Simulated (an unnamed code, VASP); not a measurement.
# Two plane-wave programs on AlGa3P4

```xyz
8
Lattice="3.8623 0.0000 0.0000 0.0000 3.8603 5.4551 0.0000 -3.8603 5.4551" Properties=species:S:1:pos:R:3 pbc="T T T"
Al    0.0000    0.0000    0.0032
Ga    1.9312   -1.9288    2.7277
Ga    1.9312    1.9288    2.7277
Ga    0.0000    0.0000    5.4530
P     1.9312    0.0000    1.3633
P     0.0000   -1.9309    4.0912
P     0.0000    1.9309    4.0912
P     1.9312    0.0000    6.8182
```

Alike in both runs: task single point; functional PBE0; k mesh 4 × 2 × 2; no spin polarisation.

```csv
,VASP,unnamed code
version,VASP 6.6.1,unnamed code
potentials or method,"VASP PAW PBE potentials, release 64 (Al, Ga_d, P)","plane waves, PAW"
plane-wave cutoff (eV),520,420
occupations,"gaussian, width 0.01 eV",fixed
valence electrons in the cell,62,62
```

The unnamed code gave:

```
gap on the k mesh at the Fermi level (eV)                     : 2.94
pressure (GPa)                                                : 0.3
traceless stress, the component that is largest in VASP (GPa) : -0.50
rms of the force components (eV/Å)                            : 0.024
```

Problem. Estimate VASP's values.

Solution. gap on the k mesh at the Fermi level (eV): 2.99; pressure (GPa): 0.0; traceless stress, the component that is largest in VASP (GPa): -0.49; rms of the force components (eV/Å): 0.024.

Atom by atom the forces differ by 0.001 eV/Å (rms over components). The unnamed code's warnings: stress exchange threshold loose, stress scf threshold loose.

The k mesh is coarse, so the values compare programs but aren't converged.

Time and hardware:

- unnamed code: 53 s of wall time on 4 threads of an Intel Xeon at 2.6 GHz (Ice Lake), started by `dft run input.yaml --threads 4 --pin off --max-ram 6451MiB --backend cpu --events-out ev --progress --plain --runs-dir out`.

Each time is that of a single run on a host shared with other jobs, which can slow it. A time includes anything else that the run computed. The unnamed code was a development build.
